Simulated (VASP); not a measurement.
# HfN in VASP: single point with PBE

Aim: the single point of HfN with PBE.

All numbers are computed with VASP 6.6.1; they aren't measurements. Logs are shortened: lines on timing, memory, paths and dates and some standing lists are left out, and cuts for length are marked.

## 1. The cell of the first run

The cell holds a slab with vacuum, 22 atoms: a = 3.216 Å, b = 7.877 Å, c = 24.283 Å, α = 90.00°, β = 90.00°, γ = 90.00°.

## 2. Single point, PBE

File INCAR:

```
PREC = Accurate ; ENCUT = 520
EDIFF = 1E-6 ; ISMEAR = 0
SIGMA = 0.1 ; LREAL = Auto
LASPH = True ; NELM = 60
ALGO = Fast ; ISIF = 2
LWAVE = False ; LCHARG = True
LDIPOL = True ; IDIPOL = 3
DIPOL = 0.5 0.5 0.500 ; GGA = PE
LELF = True ; LVHAR = True
LVACPOTAV = True ; NBANDS = 100
```

File KPOINTS:

```
Automatic mesh
0
Gamma
  11 5 1
```

File POSCAR:

```
HfN
1.0
    3.2157753977      0.0000000000      0.0000000000
    0.0000000000      7.8770088516      0.0000000000
    0.0000000000      0.0000000000     24.2831439574
Hf N
11 11
Direct
    0.5000000000      0.1666666667      0.3088562178
    0.0000000000      0.8333333333      0.3470849743
    0.5000000000      0.5000000000      0.3853137307
    0.0000000000      0.1666666667      0.4235424871
    0.5000000000      0.8333333333      0.4617712436
    0.0000000000      0.5000000000      0.5000000000
    0.5000000000      0.1666666667      0.5382287564
    0.0000000000      0.8333333333      0.5764575129
    0.5000000000      0.5000000000      0.6146862693
    0.0000000000      0.1666666667      0.6529150257
    0.5000000000      0.8333333333      0.6911437822
    0.5000000000      0.6666666667      0.3088562178
    0.0000000000      0.3333333333      0.3470849743
    0.5000000000      0.0000000000      0.3853137307
    0.0000000000      0.6666666667      0.4235424871
    0.5000000000      0.3333333333      0.4617712436
    0.0000000000      0.0000000000      0.5000000000
    0.5000000000      0.6666666667      0.5382287564
    0.0000000000      0.3333333333      0.5764575129
    0.5000000000      0.0000000000      0.6146862693
    0.0000000000      0.6666666667      0.6529150257
    0.5000000000      0.3333333333      0.6911437822
```

Potentials or basis: VASP PAW PBE potentials, release 64 (Hf_pv, N).

Command:

```sh
cat potpaw_PBE.64/Hf_pv/POTCAR potpaw_PBE.64/N/POTCAR > POTCAR
mpirun -np 1 vasp_std > vasp.out
```

OUTCAR:

```text
PREC = Accurate
   ENCUT = 520
   EDIFF = 1E-6
   ISMEAR = 0
   LREAL = Auto
   LASPH = True
   NELM = 60
   ISIF = 2
   GGA = PE

 ion  position               nearest neighbor table
   1  0.500  0.167  0.309-  13 2.27  13 2.27  14 2.27   4 3.22   4 3.22   3 3.22   2 3.22   2 3.22

   2  0.000  0.833  0.347-  15 2.27  14 2.27  14 2.27  12 2.27  12 2.27   4 3.22   3 3.22   3 3.22
                             5 3.22   5 3.22   1 3.22   1 3.22
   3  0.500  0.500  0.385-  13 2.27  13 2.27  15 2.27  15 2.27  12 2.27  16 2.27   2 3.22   2 3.22
                             4 3.22   4 3.22   6 3.22   6 3.22   1 3.22   5 3.22
   4  0.000  0.167  0.424-  13 2.27  14 2.27  14 2.27  16 2.27  16 2.27  17 2.27   2 3.22   3 3.22
                             3 3.22   1 3.22   7 3.22   7 3.22   1 3.22   6 3.22   5 3.22   5 3.22
   5  0.500  0.833  0.462-  18 2.27  17 2.27  17 2.27  15 2.27  15 2.27  14 2.27   7 3.22   6 3.22
                             6 3.22   2 3.22   2 3.22   8 3.22   8 3.22   3 3.22   4 3.22   4 3.22
   6  0.000  0.500  0.500-  16 2.27  18 2.27  16 2.27  18 2.27  15 2.27  19 2.27   5 3.22   7 3.22
                             5 3.22   7 3.22   9 3.22   9 3.22   3 3.22   3 3.22   8 3.22   4 3.22
   7  0.500  0.167  0.538-  16 2.27  17 2.27  17 2.27  19 2.27  19 2.27  20 2.27   5 3.22   6 3.22
                             6 3.22  10 3.22  10 3.22   4 3.22   4 3.22   9 3.22   8 3.22   8 3.22
   8  0.000  0.833  0.576-  21 2.27  20 2.27  20 2.27  18 2.27  18 2.27  17 2.27  10 3.22   9 3.22
                             9 3.22   5 3.22  11 3.22  11 3.22   5 3.22   6 3.22   7 3.22   7 3.22
   9  0.500  0.500  0.615-  21 2.27  21 2.27  19 2.27  19 2.27  18 2.27  22 2.27  10 3.22  10 3.22
                             8 3.22   8 3.22   6 3.22   6 3.22  11 3.22   7 3.22
  10  0.000  0.167  0.653-  19 2.27  20 2.27  20 2.27  22 2.27  22 2.27   8 3.22   9 3.22   9 3.22
                             7 3.22   7 3.22  11 3.22  11 3.22
  11  0.500  0.833  0.691-  21 2.27  21 2.27  20 2.27   8 3.22   8 3.22   9 3.22  10 3.22  10 3.22

  12  0.500  0.667  0.309-   2 2.27   2 2.27   3 2.27
  13  0.000  0.333  0.347-   4 2.27   3 2.27   3 2.27   1 2.27   1 2.27
  14  0.500  0.000  0.385-   2 2.27   2 2.27   4 2.27   4 2.27   1 2.27   5 2.27
  15  0.000  0.667  0.424-   2 2.27   3 2.27   3 2.27   5 2.27   5 2.27   6 2.27
  16  0.500  0.333  0.462-   7 2.27   6 2.27   6 2.27   4 2.27   4 2.27   3 2.27
  17  0.000  0.000  0.500-   5 2.27   7 2.27   5 2.27   7 2.27   4 2.27   8 2.27
  18  0.500  0.667  0.538-   5 2.27   6 2.27   6 2.27   8 2.27   8 2.27   9 2.27
  19  0.000  0.333  0.576-  10 2.27   9 2.27   9 2.27   7 2.27   7 2.27   6 2.27
  20  0.500  0.000  0.615-  10 2.27  10 2.27   8 2.27   8 2.27   7 2.27  11 2.27
  21  0.000  0.667  0.653-   8 2.27   9 2.27   9 2.27  11 2.27  11 2.27
  22  0.500  0.333  0.691-  10 2.27  10 2.27   9 2.27

  LATTYP: Found a simple orthorhombic cell.
 ALAT       =     3.2157753977
 B/A-ratio  =     2.4494897427
 C/A-ratio  =     7.5512562148

  Lattice vectors:

 A1 = (   3.2157753977,   0.0000000000,   0.0000000000)
 A2 = (   0.0000000000,   7.8770088516,   0.0000000000)
 A3 = (   0.0000000000,   0.0000000000,  24.2831439574)

Analysis of symmetry for initial positions (statically):
=====================================================================
 Subroutine PRICEL returns:
 Original cell was already a primitive cell.

 Routine SETGRP: Setting up the symmetry group for a
 simple orthorhombic supercell.

 Subroutine GETGRP returns: Found  4 space group operations
 (whereof  4 operations were pure point group operations)
 out of a pool of  8 trial point group operations.

The static configuration has the point symmetry C_2h.

Analysis of symmetry for dynamics (positions and initial velocities):
=====================================================================
 Subroutine PRICEL returns:
 Original cell was already a primitive cell.

 Routine SETGRP: Setting up the symmetry group for a
 simple orthorhombic supercell.

 Subroutine GETGRP returns: Found  4 space group operations
 (whereof  4 operations were pure point group operations)
 out of a pool of  8 trial point group operations.

The dynamic configuration has the point symmetry C_2h.

 Subroutine INISYM returns: Found  4 space group operations
 (whereof  4 operations are pure point group operations),
 and found     1 'primitive' translations

----------------------------------------------------------------------------------------

                                     Primitive cell

  volume of cell :     615.1088

  direct lattice vectors                    reciprocal lattice vectors
     3.215775398  0.000000000  0.000000000     0.310966991  0.000000000  0.000000000
     0.000000000  7.877008852  0.000000000     0.000000000  0.126951743  0.000000000
     0.000000000  0.000000000 24.283143957     0.000000000  0.000000000  0.041180829

  length of vectors
     3.215775398  7.877008852 24.283143957     0.310966991  0.126951743  0.041180829

  position of ions in fractional coordinates (direct lattice)
     0.500000000  0.166666667  0.308856218
     0.000000000  0.833333333  0.347084974
     0.500000000  0.500000000  0.385313731
     0.000000000  0.166666667  0.423542487
     0.500000000  0.833333333  0.461771244
     0.000000000  0.500000000  0.500000000
[... 14 lines left out ...]
     0.000000000  0.666666667  0.652915026
     0.500000000  0.333333333  0.691143782

  ion indices of the primitive-cell ions
   primitive index   ion index
                 1           1
                 2           2
                 3           3
                 4           4
                 5           5
                 6           6
[... 14 lines left out ...]
                21          21
                22          22

----------------------------------------------------------------------------------------

 KPOINTS: Automatic mesh

Automatic generation of k-mesh.
 Grid dimensions read from file:
 generate k-points for:   11    5    1

 Generating k-lattice:

  Cartesian coordinates                     Fractional coordinates (reciprocal lattice)
     0.028269726  0.000000000  0.000000000     0.090909091  0.000000000  0.000000000
     0.000000000  0.025390349  0.000000000     0.000000000  0.200000000  0.000000000
     0.000000000  0.000000000  0.041180829     0.000000000  0.000000000  1.000000000

  Length of vectors
     0.028269726  0.025390349  0.041180829

  Shift w.r.t. Gamma in fractional coordinates (k-lattice)
     0.000000000  0.000000000  0.000000000

 Subroutine IBZKPT returns following result:
 ===========================================

 Found     18 irreducible k-points:

 Following reciprocal coordinates:
            Coordinates               Weight
  0.000000  0.000000  0.000000      1.000000
  0.090909  0.000000  0.000000      2.000000
  0.181818  0.000000  0.000000      2.000000
  0.272727  0.000000  0.000000      2.000000
  0.363636  0.000000  0.000000      2.000000
  0.454545  0.000000  0.000000      2.000000
[... 10 lines left out ...]
  0.363636  0.400000  0.000000      4.000000
  0.454545  0.400000  0.000000      4.000000
   k-points           NKPTS =     18   k-points in BZ     NKDIM =     18   number of bands    NBANDS=    100
   number of dos      NEDOS =    301   number of ions     NIONS =     22
   total plane-waves  NPLWV = 276480
   dimension x,y,z NGX =    24 NGY =   60 NGZ =  192
   dimension x,y,z NGXF=    48 NGYF=  120 NGZF=  384
   ions per type =              11  11
   NGX,Y,Z   is equivalent  to a cutoff of  12.41, 12.66, 13.14 a.u.
   NGXF,Y,Z  is equivalent  to a cutoff of  24.81, 25.33, 26.29 a.u.
 SYSTEM =  unknown system
   PREC   = accura    normal or accurate (medium, high low for compatibility)
   ISTART =      0    job   : 0-new  1-cont  2-samecut
   ICHARG =      2    charge: 1-file 2-atom 10-const
   ISPIN  =      1    spin polarized calculation?
   LNONCOLLINEAR =      F non collinear calculations
   LSORBIT =      F    spin-orbit coupling
   LASPH  =      T    aspherical Exc in radial PAW
   ENCUT  =  520.0 eV  38.22 Ry    6.18 a.u.   5.98 14.65 45.15*2*pi/ulx,y,z
   NELM   =     60;   NELMIN=  2; NELMDL= -5     # of ELM steps
   EDIFF  = 0.1E-05   stopping-criterion for ELM
   LREAL  =      T    real-space projection
   EDIFFG = 0.1E-04   stopping-criterion for IOM
   NSW    =      0    number of steps for IOM
   IBRION =     -1    ionic relax: 0-MD 1-quasi-New 2-CG
   NFREE  =      0    steps in history (QN), initial steepest desc. (CG)
   ISIF   =      2    stress and relaxation
   ISYM   =      2    0-nonsym 1-usesym 2-fastsym
   POTIM  = 0.5000    time-step for ionic-motion
   TEBEG  =    0.0;   TEEND  =   0.0 temperature during run
   PSTRESS=    0.0 pullay stress
   NELECT =     165.0000    total number of electrons
   NUPDOWN=      -1.0000    fix difference up-down
   EMIN   =  10.00;   EMAX   =-10.00  energy-range for DOS
   EFERMI =   0.00;   METHOD = LEGACY
   ISMEAR =     0;   SIGMA  =   0.10  broadening in eV -4-tet -1-fermi 0-gaus
   EFERMI_NEDOS =   21; number of points for ismear=-14 and -15
   IALGO  =     68    algorithm
   IMIX   =      4    mixing-type and parameters
     AMIX     =   0.40;   BMIX     =  1.00
     AMIX_MAG =   1.60;   BMIX_MAG =  1.00
  volume/ion in A,a.u.               =      27.96       188.68
  Fermi-wavevector in a.u.,A,eV,Ry     =   1.055809  1.995190 15.166868  1.114733
  Thomas-Fermi vector in A             =   2.191022
   LORBIT       =      0    0 simple, 1 ext, 2 COOP (PROOUT), +10 PAW based schemes
   GGA     = PE    functional components
   LHFCALC =     F    Hartree Fock is set to
   AEXX    =    0.0000 exact exchange contribution
   IVDW    =     0    specifies the selected vdW correction
   LEPSILON=     F    determine dielectric tensor
   LRPA    =     F    only Hartree local field effects (RPA)
 non-spin polarized calculation
 RMM-DIIS sequential band-by-band and
 Gauss-broadening in eV      SIGMA  =   0.10
  energy-cutoff  :      520.00
  volume of cell :      615.11
 maximum number of plane-waves:     16621
 NGX is ok and might be reduce to    24
   NGX = 11   NGY = 29   NGZ = 91

 dipolmoment           0.000000      0.000000     -0.000000 electrons x Angstroem

 number of electron     164.9999976 magnetization

 dipolmoment           0.000000      0.000000      0.000000 electrons x Angstroem

 Free energy of the ion-electron system (eV)
  ---------------------------------------------------
  ext. energy  EPLUGINS =         0.00000000
  ---------------------------------------------------
  free energy    TOTEN  =      -228.74162975 eV

  energy without entropy =     -228.68873572  energy(sigma->0) =     -228.71518274

 E-fermi :   0.7879     XC(G=0):  -6.2662

 val. band max:        0.7853891875   @ k =   0.0909   0.0000   0.0000
 cond. band min:       0.7925897260   @ k =   0.3636   0.4000   0.0000
 fundamental gap:      0.0072005385
 Fermi energy:         0.7879056830

 k-point     1 :       0.0000    0.0000    0.0000
  band No.  band energies     occupation
      1     -31.3365      2.00000
      2     -31.3357      2.00000
      3     -31.0936      2.00000
      4     -31.0559      2.00000
      5     -31.0507      2.00000
      6     -31.0285      2.00000
[... 86 lines left out ...]
     93       2.3981      0.00000
     94       2.8250      0.00000

 k-point     2 :       0.0909    0.0000    0.0000
  band No.  band energies     occupation
      1     -31.3309      2.00000
      2     -31.3298      2.00000
      3     -31.0851      2.00000
      4     -31.0475      2.00000
      5     -31.0439      2.00000
      6     -31.0235      2.00000
[... 1638 lines left out ...]
     93       3.1802      0.00000
     94       3.5462      0.00000
 [bands above 94 left out]

------------------------ aborting loop because EDIFF is reached ----------------------------------------

  FORCE on cell =-STRESS in cart. coord.  units (eV):
  Direction    XX          YY          ZZ          XY          YZ          ZX
  --------------------------------------------------------------------------------------
  -------------------------------------------------------------------------------------
  Total      -14.0752577    -14.7665298    -14.6584964      0.0000000     -1.9812859      0.0000000
  in kB      -36.6619012    -38.4624613    -38.1810662      0.0000000     -5.1606664      0.0000000
  external PRESSURE =     -37.7684762 kB  Pullay stress =       0.0000000 kB

 VOLUME and BASIS-vectors are now :
 -----------------------------------------------------------------------------
  energy-cutoff  :      520.00
  volume of cell :      615.11
      direct lattice vectors                 reciprocal lattice vectors
     3.215775398  0.000000000  0.000000000     0.310966991  0.000000000  0.000000000
     0.000000000  7.877008852  0.000000000     0.000000000  0.126951743  0.000000000
     0.000000000  0.000000000 24.283143957     0.000000000  0.000000000  0.041180829

 POSITION                                       TOTAL-FORCE (eV/Angst)
 -----------------------------------------------------------------------------------
      1.60789      1.31283      7.50000         0.000000      0.908255      1.892846
      0.00000      6.56417      8.42831        -0.000000     -3.368768     -2.897442
      1.60789      3.93850      9.35663         0.000000      0.518515     -3.198556
      0.00000      1.31283     10.28494         0.000000     -0.014114     -0.125372
      1.60789      6.56417     11.21326         0.000000      0.357986      0.157246
      0.00000      3.93850     12.14157         0.000000     -0.000000      0.000000
[... 14 lines left out ...]
      0.00000      5.25134     15.85483        -0.000000      0.985680     -0.153400
      1.60789      2.62567     16.78314         0.000000     -1.838961     -3.854829
 -----------------------------------------------------------------------------------
    total drift:                                0.000000      0.000000      0.000000

  FREE ENERGIE OF THE ION-ELECTRON SYSTEM (eV)
  ---------------------------------------------------
  free  energy   TOTEN  =      -228.7416297504 eV

  energy  without entropy=     -228.6887357207  energy(sigma->0) =     -228.71518274

 vacuum level on the upper side and lower side of the slab         5.146         5.146
```

It took 55 min on 1 thread of Oxide Virtual Turin-like, shared host; peak memory 0.96 GiB.

Results:

| Item | Value |
| --- | --- |
| Free energy | -228.7416 eV |
| Largest force | 4.443 eV/Å |
| Band gap on the k mesh | zero (an odd number of electrons rules out a gap without spin polarisation) |

Forces in eV/Å, atoms in the order of the input:
```
Hf   0.000  0.908  1.893
Hf   0.000 -3.369 -2.897
Hf   0.000  0.519 -3.199
Hf   0.000 -0.014 -0.125
Hf   0.000  0.358  0.157
Hf   0.000  0.000  0.000
Hf   0.000 -0.358 -0.157
Hf   0.000  0.014  0.125
Hf   0.000 -0.519  3.199
Hf   0.000  3.369  2.897
Hf   0.000 -0.908 -1.893
N    0.000  1.839  3.855
N    0.000 -0.986  0.153
N    0.000  0.747 -0.164
N    0.000  0.338  0.040
N    0.000 -0.055  0.138
N    0.000  0.000  0.000
N    0.000  0.055 -0.138
N    0.000 -0.338 -0.040
N    0.000 -0.747  0.164
N    0.000  0.986 -0.153
N    0.000 -1.839 -3.855
```

Caveat: spin-orbit coupling is left out, which moves the levels of the heavy elements.
